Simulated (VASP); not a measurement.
TaAs:

```
Ta As
1.0
    -1.74440    1.74440    5.87995
     1.74440   -1.74440    5.87995
     1.74440    1.74440   -5.87995
Ta As
2 2
Cartesian
  0.0000 0.0000 8.8051
  0.0000 1.7444 -0.0148
  0.0000 0.0000 1.9669
  0.0000 1.7444 4.9069
```

| Property | Result |
| --- | --- |
| Program | VASP 6.6.1 |
| Task | relaxation of cell and atoms |
| Functional | PBEsol |
| Potentials or basis | VASP PAW PBE potentials, release 64 (Ta_pv, As) |
| Cutoff | 500 eV |
| k mesh | 8 × 8 × 8 |
| Occupations | gaussian, width 0.1 eV |
| Spin | no spin polarisation |

At the start: pressure -8.1 GPa; volume 17.89 Å³/atom.

Question: Where does the relaxation end?

Answer: Over 3 steps the energy falls by 21.5 meV/atom and the volume is 17.11 Å³/atom (-4.4 %); space group I4_1md (No. 109, to 0.1 Å) before and after.

The path:
```
step  energy change (eV)  largest force (eV/Å)  pressure (GPa)  volume (Å³)
   1              0.0000                0.0709           -8.10        71.57
   2              0.2604                0.0103           20.75        62.60
   3             -0.0860                0.0450           -0.24        68.43
```

Final structure:
```xyz
4
Lattice="-1.7169 1.7169 5.8039 1.7169 -1.7169 5.8039 1.7169 1.7169 -5.8039" Properties=species:S:1:pos:R:3 pbc="T T T"
Ta    0.0000    0.0000    8.6923
Ta    1.7169    0.0000    5.7904
As    0.0000    0.0000    1.9404
As    0.0000    1.7169    4.8424
```

Caveat: the PAW data sets were made with another functional, which shifts forces and pressure a little; the relaxation stopped at a loose force limit of 0.05 eV/Å, so its end isn't a converged minimum.

Run time: the PBEsol cell relaxation behind this (4 atoms in its input) needed 4.5 min on one MPI rank of AMD EPYC 9R45 (Zen 5). The command was `mpirun -np 1 vasp_std > vasp.out`. The host was shared with other jobs.
